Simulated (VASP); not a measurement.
Crystal: Rh.

```xyz
1
Lattice="0.0000 1.8900 1.8900 1.8900 0.0000 1.8900 1.8900 1.8900 0.0000" Properties=species:S:1:pos:R:3 pbc="T T T"
Rh    0.0000    0.0000    0.0000
```

- Program: VASP 6.6.1
- Task: relaxation of cell and atoms
- Functional: PBE
- Potentials or basis: VASP PAW PBE potentials, release 64 (Rh_pv)
- Cutoff: 500 eV
- k mesh: 8 × 8 × 8
- Occupations: gaussian, width 0.1 eV
- Spin: no spin polarisation

At the start: pressure 12.2 GPa; volume 13.50 Å³/atom.

Task: Where does the relaxation end?

Result: Over 3 steps the energy falls by 21.5 meV/atom and the volume is 14.12 Å³/atom (+4.6 %); space group Fm-3m (No. 225, to 0.1 Å) before and after.

The path:
| step | energy change (eV) | largest force (eV/Å) | pressure (GPa) | volume (Å³) |
| --- | --- | --- | --- | --- |
| 1 | 0.0000 | 0.0000 | 12.18 | 13.50 |
| 2 | 0.0835 | 0.0000 | -20.02 | 15.61 |
| 3 | -0.0215 | 0.0000 | -0.42 | 14.12 |

Final structure:
```
Rh
1.0
     0.00000    1.91830    1.91830
     1.91830    0.00000    1.91830
     1.91830    1.91830    0.00000
Rh
1
Direct
  0.00000 0.00000 0.00000
```

Time and hardware: the PBE cell relaxation behind this needed 7.9 s on one MPI rank of Intel Xeon 8481C. Command: `mpirun -np 1 vasp_std > vasp.out`. The host was shared with other jobs, which can slow a run.
